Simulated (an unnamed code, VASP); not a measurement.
**ZnSe: VASP beside the unnamed code**

```
Zn Se
1.0
     0.00000    2.78367    2.78367
     2.78367    0.00000    2.78367
     2.78367    2.78367    0.00000
Zn Se
1 1
Direct
  0.00000 0.00000 0.00000
  0.25000 0.25000 0.25000
```

Alike in both runs: functional LDA; k mesh 8 × 8 × 8; occupations gaussian, width 0.02 eV; no spin polarisation.

The unnamed code relaxed the structure, and its values are those at the end. VASP's run is a single point on that final structure, the one shown.

|  | VASP | unnamed code |
| --- | --- | --- |
| version | VASP 6.6.1 | unnamed code |
| potentials or method | VASP PAW LDA potentials, release 64 (Zn, Se) | scalar-relativistic, plane waves, PAW |
| plane-wave cutoff (eV) | 500 | 420 |
| valence electrons in the cell | 18 | 28 |

|  | VASP | unnamed code | unnamed code less VASP |
| --- | --- | --- | --- |
| gap on the k mesh at the Fermi level (eV) | 1.29 | 1.25 | -0.044 |
| least direct gap on the mesh (eV) | 1.29 | 1.25 | -0.044 |
| pressure (GPa) | 0.4 | 0.0 | -0.37 |

The unnamed code warns that its potentials were made for another functional, while VASP's fit it. LDA's correlation is that of Perdew and Zunger in VASP and of Perdew and Wang (1992) in the unnamed code. VASP's potentials hold 18 valence electrons a cell and the unnamed code's 28, so a difference there can come from the potentials and not from the codes.

How long it took:

- unnamed code: 12 s of wall time on 2 threads of an Intel Xeon Platinum 8488C (Sapphire Rapids), started by `dft run input.yaml --threads 2 --pin off --max-ram 5120MiB --backend cpu --events-out ev --progress --plain --runs-dir out`.

Each time is that of a single run on a shared host, so it is rough. The unnamed code's time covers its whole relaxation, of 5 steps. The unnamed code was a development build.
